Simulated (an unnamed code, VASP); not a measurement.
One calculation of Sr, two programs

File INCAR:

```
PREC     = Accurate       # precision mode
ENCUT    = 520            # plane-wave cutoff, eV
EDIFF    = 1E-6           # SCF threshold, eV
ISMEAR   = -1             # smearing method
SIGMA    = 0.1            # smearing width, eV
LREAL    = F              # projectors in reciprocal space
LASPH    = T              # aspherical terms in the spheres
NELM     = 60             # most SCF steps
ALGO     = Normal         # electronic algorithm
ISIF     = 2              # what is computed and relaxed
LWAVE    = F              # write WAVECAR
LCHARG   = T              # write CHGCAR
GGA      = PE             # functional
LELF     = T              # ELF
LVHAR    = T            
NBANDS   = 28             # bands
```

The input KPOINTS:

```
Automatic mesh
0
Gamma
  11 11 3
```

Contents of POSCAR:

```
Sr
1.0
    4.0915432134      0.0000000000      0.0000000000
   -2.0457716067      3.5433803635      0.0000000000
    0.0000000000      0.0000000000     13.3901556932
Sr
4
Direct
    0.0000000000      0.0000000000      0.0000000000
    1.0000000000      1.0000000000      0.5000000000
    0.3333333333      0.6666666667      0.2500000000
    0.6666666667      0.3333333333      0.7500000000
```

Input for the unnamed code:

```yaml
crystal:
  lattice:
    - [4.0915432134, 0.0, 0.0]
    - [-2.0457716067, 3.5433803635, 0.0]
    - [0.0, 0.0, 13.3901556932]
  atoms:
    - { symbol: Sr, position: [0.0, 0.0, 0.0] }
    - { symbol: Sr, position: [1.0, 1.0, 0.5] }
    - { symbol: Sr, position: [0.3333333333, 0.6666666667, 0.25] }
    - { symbol: Sr, position: [0.6666666667, 0.3333333333, 0.75] }
hamiltonian:
  xc: pbe
  pseudopotentials:
    kind: paw
    paw:
      Sr: "pseudopotentials/Sr.paw"
basis:
  ecutwfc: 420
  fft_grid_basis: typed
kpoints:
  mp_grid: { grid: [11, 11, 3], shift: [0, 0, 0] }
magnetization:
  spin_polarized: false
scf:
  occupations: { method: fermi_dirac, width: 0.1 }
output:
  stress: true
```

Alike in both runs: task single point; functional PBE; k mesh 11 × 11 × 3; occupations fermi-dirac, width 0.1 eV; no spin polarisation.

|  | VASP | unnamed code |
| --- | --- | --- |
| version | VASP 6.6.1 | unnamed code |
| potentials or method | VASP PAW PBE potentials, release 64 (Sr_sv) | plane waves (420 eV) with PAW, scalar-relativistic |
| plane-wave cutoff (eV) | 520 | 420 |
| valence electrons in the cell | 40 | 40 |

```csv
,VASP,unnamed code,unnamed code less VASP
pressure (GPa),1.8,1.8,-0.01
```
